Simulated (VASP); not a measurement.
# MgNb4O10 (P1) in VASP: settings compared

The runs below take MgNb4O10 through single point, with PBE, r2SCAN.

Program: VASP 6.6.1. These are calculated values, not measurements. Logs are shortened: lines on timing, memory, paths and dates and some standing lists are left out, and cuts for length are marked.

**1. The cell of the first run**

The typed cell holds 15 atoms: a = 5.077 Å, b = 5.651 Å, c = 6.977 Å, α = 76.99°, β = 69.26°, γ = 89.94°.

**2. Single point, PBE**

File INCAR:

```
SYSTEM = MgNb4O10
PREC = Accurate
ENCUT = 520
EDIFF = 1E-7
ISMEAR = -1
SIGMA = 0.02
LREAL = Auto
LASPH = .True.
NELM = 80
ALGO = Normal
ISIF = 2
LWAVE = .False.
LCHARG = .False.
GGA = PE
NBANDS = 70
```

File KPOINTS:

```
Automatic mesh
0
Gamma
  6 4 4
  0 0 0
```

File POSCAR:

```
MgNb4O10
1.0
    5.0766081908      0.0001371724     -0.0006441664
    0.0062331048      5.6506307075     -0.0002173479
    2.4716938093      1.5687922196      6.3333022242
Mg Nb O
1 4 10
Direct
    0.2389707316      0.3488343389      0.0552958374
    0.8726110822      0.2735815342      0.7407196201
    0.5926825901      0.1974708006      0.3381453994
    0.1304827843      0.7307298837      0.2723356849
    0.3992540632      0.7961628979      0.6794208636
    0.8691663780      0.3717699332      0.3929000931
    0.2469432552      0.1500931576      0.6034406918
    0.1368303366      0.6386709647      0.5908429540
    0.7423837225      0.8485940534      0.4004405666
    0.1368298187      0.7293730838      0.0006847607
    0.8922482747      0.2459293612      0.0108622145
    0.4177033140      0.4979547042      0.2308268128
    0.6547745494      1.0005629250      0.7694787645
    0.5573798227      0.4814166631      0.7788717092
    0.3376652767      0.0340946983      0.2098080275
```

Potentials or basis: VASP PAW PBE potentials, release 64 (Mg, Nb_sv, O).

The run is started by

```bash
$ cat potpaw_PBE.64/Mg/POTCAR potpaw_PBE.64/Nb_sv/POTCAR potpaw_PBE.64/O/POTCAR > POTCAR
$ mpirun -np 1 vasp_std > vasp.out
```

OUTCAR:

```text
SYSTEM = MgNb4O10
   PREC = Accurate
   ENCUT = 520
   EDIFF = 1E-7
   ISMEAR = -1
   LREAL = Auto
   LASPH = .True.
   NELM = 80
   ISIF = 2
   GGA = PE

 ion  position               nearest neighbor table
   1  0.239  0.349  0.055-  11 2.00  14 2.01  15 2.02  12 2.07  10 2.19   6 2.47   4 2.85   5 3.07
                             3 3.10   3 3.17   2 3.28
   2  0.873  0.274  0.741-  13 1.83  11 1.89  14 1.96   7 2.01   8 2.28   6 2.37   1 3.28
   3  0.593  0.197  0.338-   6 1.91   7 2.01  12 2.03   9 2.12  15 2.13  11 2.20   5 2.77   1 3.10
                             1 3.17
   4  0.130  0.731  0.272-  10 1.89  15 1.89  12 1.95   9 2.04   8 2.18   6 2.24   1 2.85
   5  0.399  0.796  0.679-   8 1.94  14 2.03   9 2.06  13 2.08  10 2.11   7 2.17   3 2.77   1 3.07

   6  0.869  0.372  0.393-   3 1.91   4 2.24   2 2.37   1 2.47
   7  0.247  0.150  0.603-   2 2.01   3 2.01   5 2.17
   8  0.137  0.639  0.591-   5 1.94   4 2.18   2 2.28
   9  0.742  0.849  0.400-   4 2.04   5 2.06   3 2.12
  10  0.137  0.729  0.001-   4 1.89   5 2.11   1 2.19
  11  0.892  0.246  0.011-   2 1.89   1 2.00   3 2.20
  12  0.418  0.498  0.231-   4 1.95   3 2.03   1 2.07
  13  0.655  0.001  0.769-   2 1.83   5 2.08
  14  0.557  0.481  0.779-   2 1.96   1 2.01   5 2.03
  15  0.338  0.034  0.210-   4 1.89   1 2.02   3 2.13

  LATTYP: Found a triclinic cell.
 ALAT       =     6.9771839863
 B/A-ratio  =     0.7276013136
 C/A-ratio  =     0.8098731753
 COS(alpha) =     0.0011301059
 COS(beta)  =     0.2252017631
 COS(gamma) =     0.3541446744

  Lattice vectors:

 A1 = (   2.4716938093,   1.5687922196,   6.3333022242)
 A2 = (   5.0766081908,   0.0001371724,  -0.0006441664)
 A3 = (   0.0062331048,   5.6506307075,  -0.0002173479)

Analysis of symmetry for initial positions (statically):
=====================================================================
 Subroutine PRICEL returns:
 Original cell was already a primitive cell.

 Routine SETGRP: Setting up the symmetry group for a
 triclinic supercell.

 Subroutine GETGRP returns: Found  1 space group operations
 (whereof  1 operations were pure point group operations)
 out of a pool of  2 trial point group operations.

The static configuration has the point symmetry C_1 .

Analysis of symmetry for dynamics (positions and initial velocities):
=====================================================================
 Subroutine PRICEL returns:
 Original cell was already a primitive cell.

 Routine SETGRP: Setting up the symmetry group for a
 triclinic supercell.

 Subroutine GETGRP returns: Found  1 space group operations
 (whereof  1 operations were pure point group operations)
 out of a pool of  2 trial point group operations.

The dynamic configuration has the point symmetry C_1 .

 Subroutine INISYM returns: Found  1 space group operations
 (whereof  1 operations are pure point group operations),
 and found     1 'primitive' translations

----------------------------------------------------------------------------------------

                                     Primitive cell

  volume of cell :     181.6881

  direct lattice vectors                    reciprocal lattice vectors
     5.076608191  0.000137172 -0.000644166     0.196972173 -0.000220231 -0.076817652
     0.006233105  5.650630708 -0.000217348    -0.000010344  0.176969721 -0.043832292
     2.471693809  1.568792220  6.333302224     0.000020034  0.000006051  0.157886195

  length of vectors
     5.076608234  5.650634149  6.977183986     0.211421468  0.182317174  0.157886196

  position of ions in fractional coordinates (direct lattice)
     0.238970732  0.348834339  0.055295837
     0.872611082  0.273581534  0.740719620
     0.592682590  0.197470801  0.338145399
     0.130482784  0.730729884  0.272335685
     0.399254063  0.796162898  0.679420864
     0.869166378  0.371769933  0.392900093
     0.246943255  0.150093158  0.603440692
     0.136830337  0.638670965  0.590842954
     0.742383723  0.848594053  0.400440567
     0.136829819  0.729373084  0.000684761
     0.892248275  0.245929361  0.010862215
     0.417703314  0.497954704  0.230826813
     0.654774549  0.000562925  0.769478765
     0.557379823  0.481416663  0.778871709
     0.337665277  0.034094698  0.209808028

  ion indices of the primitive-cell ions
   primitive index   ion index
                 1           1
                 2           2
                 3           3
                 4           4
                 5           5
                 6           6
                 7           7
                 8           8
                 9           9
                10          10
                11          11
                12          12
                13          13
                14          14
                15          15

----------------------------------------------------------------------------------------

 KPOINTS: Automatic mesh

Automatic generation of k-mesh.
 Grid dimensions read from file:
 generate k-points for:    6    4    4

 Generating k-lattice:

  Cartesian coordinates                     Fractional coordinates (reciprocal lattice)
     0.032828696 -0.000036705 -0.012802942     0.166666667 -0.000000000 -0.000000000
    -0.000002586  0.044242430 -0.010958073     0.000000000  0.250000000 -0.000000000
     0.000005008  0.000001513  0.039471549    -0.000000000  0.000000000  0.250000000

  Length of vectors
     0.035236911  0.045579294  0.039471549

  Shift w.r.t. Gamma in fractional coordinates (k-lattice)
     0.000000000  0.000000000  0.000000000

 Subroutine IBZKPT returns following result:
 ===========================================

 Found     52 irreducible k-points:

 Following reciprocal coordinates:
            Coordinates               Weight
  0.000000  0.000000  0.000000      1.000000
  0.166667  0.000000  0.000000      2.000000
  0.333333  0.000000  0.000000      2.000000
  0.500000  0.000000  0.000000      1.000000
 -0.000000  0.250000 -0.000000      2.000000
  0.166667  0.250000  0.000000      2.000000
[... 16 lines left out ...]
  0.333333  0.250000  0.250000      2.000000
  0.500000  0.250000  0.250000      2.000000
 [... further k-points ...]
   k-points           NKPTS =     52   k-points in BZ     NKDIM =     52   number of bands    NBANDS=     70
   number of dos      NEDOS =    301   number of ions     NIONS =     15
   total plane-waves  NPLWV =  90720
   dimension x,y,z NGX =    40 NGY =   42 NGZ =   54
   dimension x,y,z NGXF=    80 NGYF=   84 NGZF=  108
   ions per type =               1   4  10
   NGX,Y,Z   is equivalent  to a cutoff of  13.10, 12.36, 12.87 a.u.
   NGXF,Y,Z  is equivalent  to a cutoff of  26.20, 24.71, 25.73 a.u.
 SYSTEM =  MgNb4O10
   PREC   = accura    normal or accurate (medium, high low for compatibility)
   ISTART =      0    job   : 0-new  1-cont  2-samecut
   ICHARG =      2    charge: 1-file 2-atom 10-const
   ISPIN  =      1    spin polarized calculation?
   LNONCOLLINEAR =      F non collinear calculations
   LSORBIT =      F    spin-orbit coupling
   LASPH  =      T    aspherical Exc in radial PAW
   ENCUT  =  520.0 eV  38.22 Ry    6.18 a.u.   9.44 10.51 12.97*2*pi/ulx,y,z
   NELM   =     80;   NELMIN=  2; NELMDL= -5     # of ELM steps
   EDIFF  = 0.1E-06   stopping-criterion for ELM
   LREAL  =      T    real-space projection
   EDIFFG = 0.1E-05   stopping-criterion for IOM
   NSW    =      0    number of steps for IOM
   IBRION =     -1    ionic relax: 0-MD 1-quasi-New 2-CG
   NFREE  =      0    steps in history (QN), initial steepest desc. (CG)
   ISIF   =      2    stress and relaxation
   ISYM   =      2    0-nonsym 1-usesym 2-fastsym
   POTIM  = 0.5000    time-step for ionic-motion
   TEBEG  =    0.0;   TEEND  =   0.0 temperature during run
   PSTRESS=    0.0 pullay stress
   NELECT =     114.0000    total number of electrons
   NUPDOWN=      -1.0000    fix difference up-down
   EMIN   =  10.00;   EMAX   =-10.00  energy-range for DOS
   EFERMI =   0.00;   METHOD = LEGACY
   ISMEAR =    -1;   SIGMA  =   0.02  broadening in eV -4-tet -1-fermi 0-gaus
   EFERMI_NEDOS =   21; number of points for ismear=-14 and -15
   IALGO  =     38    algorithm
   IMIX   =      4    mixing-type and parameters
     AMIX     =   0.40;   BMIX     =  1.00
     AMIX_MAG =   1.60;   BMIX_MAG =  1.00
  volume/ion in A,a.u.               =      12.11        81.74
  Fermi-wavevector in a.u.,A,eV,Ry     =   1.401525  2.648499 26.725564  1.964274
  Thomas-Fermi vector in A             =   2.524378
   LORBIT       =      0    0 simple, 1 ext, 2 COOP (PROOUT), +10 PAW based schemes
   GGA     = PE    functional components
   LHFCALC =     F    Hartree Fock is set to
   AEXX    =    0.0000 exact exchange contribution
   IVDW    =     0    specifies the selected vdW correction
   LEPSILON=     F    determine dielectric tensor
   LRPA    =     F    only Hartree local field effects (RPA)
 non-spin polarized calculation
  energy-cutoff  :      520.00
  volume of cell :      181.69
 maximum number of plane-waves:      4911
 NGX is ok and might be reduce to    40
   NGX = 19   NGY = 21   NGZ = 25

 number of electron     114.0000001 magnetization

 Free energy of the ion-electron system (eV)
  ---------------------------------------------------
  ext. energy  EPLUGINS =         0.00000000
  ---------------------------------------------------
  free energy    TOTEN  =      -131.36203915 eV

  energy without entropy =     -131.36203467  energy(sigma->0) =     -131.36203691

 E-fermi :   6.6236     XC(G=0): -10.8093

 val. band max:        6.4503785935   @ k =   0.5000   0.0000   0.5000
 cond. band min:       6.7797860477   @ k =   0.0000   0.0000   0.5000
 fundamental gap:      0.3294074542
 Fermi energy:         6.6236060101

 k-point     1 :       0.0000    0.0000    0.0000
  band No.  band energies     occupation
      1     -50.4739      2.00000
      2     -50.3844      2.00000
      3     -49.9074      2.00000
      4     -49.8137      2.00000
      5     -26.7685      2.00000
      6     -26.6895      2.00000
[... 61 lines left out ...]
     68       9.7757      0.00000
     69      10.2079      0.00000

 k-point     2 :       0.1667    0.0000    0.0000
  band No.  band energies     occupation
      1     -50.4739      2.00000
      2     -50.3844      2.00000
      3     -49.9075      2.00000
      4     -49.8137      2.00000
      5     -26.7656      2.00000
      6     -26.6867      2.00000
[... 61 lines left out ...]
     68       9.6235      0.00000
     69      10.3470      0.00000

 k-point     3 :       0.3333    0.0000    0.0000
  band No.  band energies     occupation
      1     -50.4739      2.00000
      2     -50.3844      2.00000
      3     -49.9075      2.00000
      4     -49.8137      2.00000
      5     -26.7595      2.00000
      6     -26.6813      2.00000
[... 1501 lines left out ...]
     68       9.6569      0.00000
     69      10.5190      0.00000

 k-point    24 :       0.5000    0.2500    0.2500
  band No.  band energies     occupation
      1     -50.4738      2.00000
      2     -50.3844      2.00000
      3     -49.9075      2.00000
      4     -49.8138      2.00000
      5     -26.7624      2.00000
      6     -26.6834      2.00000
[... 61 lines left out ...]
     68       9.5936      0.00000
     69      10.2438      0.00000

 [... further k-points ...]

 [bands above 69 left out]

------------------------ aborting loop because EDIFF is reached ----------------------------------------

  FORCE on cell =-STRESS in cart. coord.  units (eV):
  Direction    XX          YY          ZZ          XY          YZ          ZX
  --------------------------------------------------------------------------------------
  -------------------------------------------------------------------------------------
  Total       -0.4718170     -0.4125015     -0.3974894      0.0032130     -0.0156681      0.0100539
  in kB       -4.1606172     -3.6375563     -3.5051750      0.0283329     -0.1381655      0.0886580
  external PRESSURE =      -3.7677828 kB  Pullay stress =       0.0000000 kB

 VOLUME and BASIS-vectors are now :
 -----------------------------------------------------------------------------
  energy-cutoff  :      520.00
  volume of cell :      181.69
      direct lattice vectors                 reciprocal lattice vectors
     5.076608191  0.000137172 -0.000644166     0.196972173 -0.000220231 -0.076817652
     0.006233105  5.650630708 -0.000217348    -0.000010344  0.176969721 -0.043832292
     2.471693809  1.568792220  6.333302224     0.000020034  0.000006051  0.157886195

 POSITION                                       TOTAL-FORCE (eV/Angst)
 -----------------------------------------------------------------------------------
      1.35201      2.05791      0.34998        -0.000192      0.008382      0.006213
      6.26244      2.70806      4.69058         0.012291      0.014389     -0.005423
      3.84584      1.64640      2.14115        -0.006176      0.010001     -0.022620
      1.34010      4.55634      1.72454        -0.010176     -0.005160      0.000759
      3.71114      5.56475      4.30255         0.005225     -0.010230      0.020790
      5.38586      2.71723      2.48771        -0.000359     -0.003189     -0.006480
      2.74609      1.79483      3.82158        -0.003769      0.001052     -0.002338
      2.15900      4.53582      3.74176         0.011144      0.005628     -0.003018
      4.76385      5.42340      2.53545         0.005834      0.004019      0.006847
      0.70087      4.12251      0.00409         0.015852     -0.007843     -0.005152
      4.55798      1.40682      0.06817         0.008020     -0.000051      0.006246
      2.69415      3.17593      1.46152        -0.011402     -0.008772      0.006275
      5.22595      1.21042      4.87292        -0.021586     -0.016594     -0.007127
      4.75773      3.94227      4.93237        -0.004988     -0.001844      0.002365
      2.23299      0.52185      1.32855         0.000282      0.010212      0.002663
 -----------------------------------------------------------------------------------
    total drift:                                0.002329     -0.001782     -0.000583

  FREE ENERGIE OF THE ION-ELECTRON SYSTEM (eV)
  ---------------------------------------------------
  free  energy   TOTEN  =      -131.3620391484 eV

  energy  without entropy=     -131.3620346662  energy(sigma->0) =     -131.36203691
```

It took 50 min on 1 thread of Intel Xeon 8259CL, shared host; peak memory 0.55 GiB.

What came out:

```
Free energy            : -131.3620 eV
Pressure               : -0.4 GPa
Largest force          : 0.028 eV/Å
Band gap on the k mesh : 0.33 eV (least direct gap 0.35 eV)
```

Forces in eV/Å, atoms in the order of the input:
```
Mg   0.000  0.008  0.006
Nb   0.012  0.014 -0.005
Nb  -0.006  0.010 -0.023
Nb  -0.010 -0.005  0.001
Nb   0.005 -0.010  0.021
O    0.000 -0.003 -0.006
O   -0.004  0.001 -0.002
O    0.011  0.006 -0.003
O    0.006  0.004  0.007
O    0.016 -0.008 -0.005
O    0.008  0.000  0.006
O   -0.011 -0.009  0.006
O   -0.022 -0.017 -0.007
O   -0.005 -0.002  0.002
O    0.000  0.010  0.003
```

**3. Single point, r2SCAN**

This run uses another cell than the first one, of 11.82 Å³/atom.

File POSCAR:

```
MgNb4O10
1.0
    5.0394536741     -0.0016617149     -0.0083905673
    0.0041885155      5.6106565646      0.0148253018
    2.4433760838      1.5736886312      6.2706506460
Mg Nb O
1 4 10
Direct
    0.2370109057      0.3522023716      0.0567467198
    0.8714044253      0.2727294718      0.7410070192
    0.5938867012      0.1979711928      0.3382833004
    0.1314811539      0.7327081425      0.2719219555
    0.3992798223      0.7972594758      0.6786304554
    0.8734520221      0.3705073143      0.3939912883
    0.2462452838      0.1509903841      0.6049484449
    0.1337874600      0.6378992622      0.5903892136
    0.7431646435      0.8474987452      0.3984910064
    0.1333319082      0.7276772508      0.0005982239
    0.8936991075      0.2452168159      0.0116648910
    0.4206921291      0.5014277136      0.2288778106
    0.6562899776      0.9954383897      0.7705572209
    0.5542943638      0.4778980047      0.7792280230
    0.3379060959      0.0378144647      0.2087384271
```

File INCAR.step1:

```
ALGO = Normal
EDIFF = 1E-4
ENCUT = 520
GGA = PE
ISMEAR = 0
KPAR = 4
LASPH = T
LCHARG = F
LREAL = Auto
LWAVE = T
NBANDS = 70
NELM = 80
PREC = Accurate
SIGMA = 0.01
```

File INCAR.step2:

```
ALGO = Normal
EDIFF = 1E-7
ENCUT = 520
ISIF = 2
ISMEAR = 0
ISTART = 1
KPAR = 4
LASPH = T
LCHARG = F
LMIXTAU = T
LREAL = Auto
LWAVE = F
METAGGA = R2SCAN
NBANDS = 70
NELM = 80
PREC = Accurate
SIGMA = 0.01
```

File KPOINTS:

```
k-points
0
Gamma
  6 6 4
```

Potentials or basis: VASP PAW PBE potentials, release 64 (Mg, Nb_sv, O).

The run is started by

```bash
$ cat potpaw_PBE.64/Mg/POTCAR potpaw_PBE.64/Nb_sv/POTCAR potpaw_PBE.64/O/POTCAR > POTCAR
$ cp INCAR.step1 INCAR
$ mpirun -np 4 vasp_std > vasp.out
$ cp INCAR.step2 INCAR
$ mpirun -np 4 vasp_std > vasp.out
```

It took 19 min on 4 MPI ranks of Oxide Virtual Turin-like, shared host; peak memory 0.67 GiB.

It converged, with:

| Item | Value |
| --- | --- |
| Free energy | -206.3301 eV |
| Pressure | -0.1 GPa |
| Largest force | 0.036 eV/Å |
| Band gap on the k mesh | 0.59 eV (least direct gap 0.65 eV) |

Forces on the atoms (eV/Å):
```
Mg   0.003  0.012  0.002
Nb   0.019  0.022 -0.012
Nb  -0.005  0.009 -0.016
Nb  -0.015  0.000  0.003
Nb   0.004 -0.011  0.018
O    0.006 -0.004 -0.008
O    0.000  0.000 -0.006
O    0.004  0.002  0.003
O    0.004  0.001  0.002
O    0.007 -0.023 -0.006
O    0.031  0.007  0.018
O   -0.013 -0.022 -0.010
O   -0.024 -0.023  0.004
O   -0.020 -0.002  0.021
O   -0.001  0.033 -0.014
```

Levels at points of the mesh, in eV from the valence-band top:
```
           k point  band 55  band 56  band 57  band 58  band 59  band 60
(0.00, 0.00, 0.00)    -3.00    -2.76    -0.21     0.91     1.21     1.31
(0.50, 0.00, 0.00)    -2.99    -2.88    -0.36     1.00     1.14     1.51
(0.00, 0.50, 0.00)    -2.97    -2.88    -0.12     1.41     1.50     1.75
(0.50, 0.50, 0.00)    -3.29    -3.06    -0.07     0.66     1.01     1.22
(0.00, 0.00, 0.50)    -3.04    -2.79    -0.05     0.60     0.91     1.11
(0.50, 0.00, 0.50)    -3.03    -2.91     0.00     1.12     1.48     1.74
(0.00, 0.50, 0.50)    -2.94    -2.88    -0.28     1.11     1.42     1.84
(0.50, 0.50, 0.50)    -3.20    -2.89    -0.13     0.92     1.12     1.47
```

Caveat: the PAW data sets were made with another functional, which shifts forces and pressure a little. A k mesh can miss the band edges.
